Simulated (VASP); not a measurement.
Crystal: MgSe.

```
Mg Se
1.0
     0.00000    2.97354    3.06275
     2.97354    0.00000    3.06275
     2.97354    2.97354    0.00000
Mg Se
1 1
Direct
  0.00000 0.00000 0.00000
  0.25000 0.25000 0.25000
```

This cell differs from its parent crystal: uniaxial z strain +3.0%.

Base run:

- Program: VASP 6.6.1
- Functional: r2SCAN
- Potentials or basis: VASP PAW PBE potentials, release 64 (Mg, Se)
- Cutoff: 660 eV
- k mesh: 8 × 8 × 8
- Occupations: gaussian, width 0.01 eV
- Spin: no spin polarisation

Its results: band gap on the k mesh 3.15 eV; pressure -1.6 GPa.

The run is repeated on the same cell with these changes: functional from r2SCAN to PBE; cutoff from 660 eV to 600 eV; occupations from gaussian, width 0.01 eV to fermi-dirac, width 0.02 eV. What comes out?

Band gap on the k mesh 2.48 eV; pressure -0.3 GPa.

Caveats: the PAW data sets were made with another functional, which shifts forces and pressure a little (at least some runs).

Wall times with 2 atoms in the input: PBE single point, 21 s; r2SCAN single point, 94 s. They ran on one MPI rank of Intel Xeon 6975P-C (Granite Rapids). Launch command: `mpirun -np 1 vasp_std > vasp.out`. This isn't a like-for-like benchmark. The hosts were shared with other jobs.
